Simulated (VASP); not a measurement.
Crystal: Mo.

```
Mo
1.0
     5.05080    0.00000    0.00000
     0.00000    5.05080    0.00000
     0.00000    0.00000    5.05080
Mo
8
Direct
  0.50000 0.50000 0.50000
  0.00000 0.00000 0.00000
  0.25000 0.00000 0.50000
  0.50000 0.25000 0.00000
  0.50000 0.75000 0.00000
  0.75000 0.00000 0.50000
  0.00000 0.50000 0.75000
  0.00000 0.50000 0.25000
```

* Program: VASP 6.6.1
* Task: relaxation of cell and atoms
* Functional: PBEsol
* Potentials or basis: VASP PAW PBE potentials, release 64 (Mo_sv)
* Cutoff: 600 eV
* k mesh: 4 × 4 × 4
* Occupations: gaussian, width 0.1 eV
* Spin: no spin polarisation

At the start: pressure -8.2 GPa; volume 16.11 Å³/atom.

Question: Where does the relaxation end?

Answer: Over 3 steps the energy falls by 13.2 meV/atom and the volume is 15.62 Å³/atom (-3.0 %); space group Pm-3n (No. 223, to 0.1 Å) before and after.

Step by step:
```csv
step,energy change (eV),largest force (eV/Å),pressure (GPa),volume (Å³)
1,0.0000,0.0000,-8.19,128.85
2,0.8136,0.0000,29.71,114.11
3,-0.1059,0.0000,-0.34,124.96
```

Final structure:
```
Mo
1.0
     4.99946    0.00000    0.00000
     0.00000    4.99946    0.00000
     0.00000    0.00000    4.99946
Mo
8
Direct
  0.50000 0.50000 0.50000
  0.00000 0.00000 0.00000
  0.25000 0.00000 0.50000
  0.50000 0.25000 0.00000
  0.50000 0.75000 0.00000
  0.75000 0.00000 0.50000
  0.00000 0.50000 0.75000
  0.00000 0.50000 0.25000
```

Caveat: the PAW data sets were made with another functional, which shifts forces and pressure a little.

Time and hardware: the PBEsol cell relaxation behind this (8 atoms in its input) needed 4.1 min of wall time on one MPI rank of Intel Xeon Platinum 8488C (Sapphire Rapids). Command: `mpirun -np 1 vasp_std > vasp.out`. The host was shared with other jobs.
